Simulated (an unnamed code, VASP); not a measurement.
SiO2: VASP beside the unnamed code

```xyz
9
Lattice="4.9158 0.0000 0.0000 -2.4579 4.2572 0.0000 0.0000 0.0000 5.4091" Properties=species:S:1:pos:R:3 pbc="T T T"
Si    2.6253    0.0000    1.8030
Si   -1.3126    2.2736    3.6061
Si    1.1453    1.9836    0.0000
O    -0.3397    1.7459    4.7990
O     1.1157    3.0901    1.1930
O    -0.7761    3.6784    2.9960
O     1.6818    0.5788    0.6101
O     2.1182    2.5113    4.2161
O     3.5736    1.1671    2.4131
```

Alike in both runs: functional PBE; k mesh 4 × 4 × 4; no spin polarisation.

The unnamed code relaxed the structure, and its values are those at the end. VASP's run is a single point on that final structure, the one shown.

|  | VASP | unnamed code |
| --- | --- | --- |
| version | VASP 6.6.1 | unnamed code |
| potentials or method | VASP PAW PBE potentials, release 64 (Si, O) | scalar-relativistic, plane waves, PAW |
| plane-wave cutoff (eV) | 600 | 700 |
| occupations | gaussian, width 0.01 eV | fixed |
| valence electrons in the cell | 48 | 48 |

|  | VASP | unnamed code | unnamed code less VASP |
| --- | --- | --- | --- |
| gap on the k mesh at the Fermi level (eV) | 5.87 | 5.87 | -0.001 |
| least direct gap on the mesh (eV) | 6.13 | 6.12 | -0.003 |
| pressure (GPa) | 2.2 | 2.3 | +0.11 |
| rms of the force components (eV/Å) | 0.006 | 0.000 | -0.0061 |

The unnamed code's warnings: stress scf threshold loose.

Cost of the runs:

|  | VASP | unnamed code |
| --- | --- | --- |
| wall time | not given | 27 s |
| run on | 1 core | 4 threads |
| processor | virtual AMD Turin | Arm Neoverse N1 |
| launch command | `mpirun -np 1 vasp_std > vasp.out` | `dft run input.yaml --threads 4 --pin off --max-ram 8192MiB --backend cpu --events-out ev --progress --plain --runs-dir out` |

Each run was timed once on a host shared with other jobs, which can slow it. The unnamed code's time covers its whole relaxation, of 7 steps. The unnamed code was a development build.
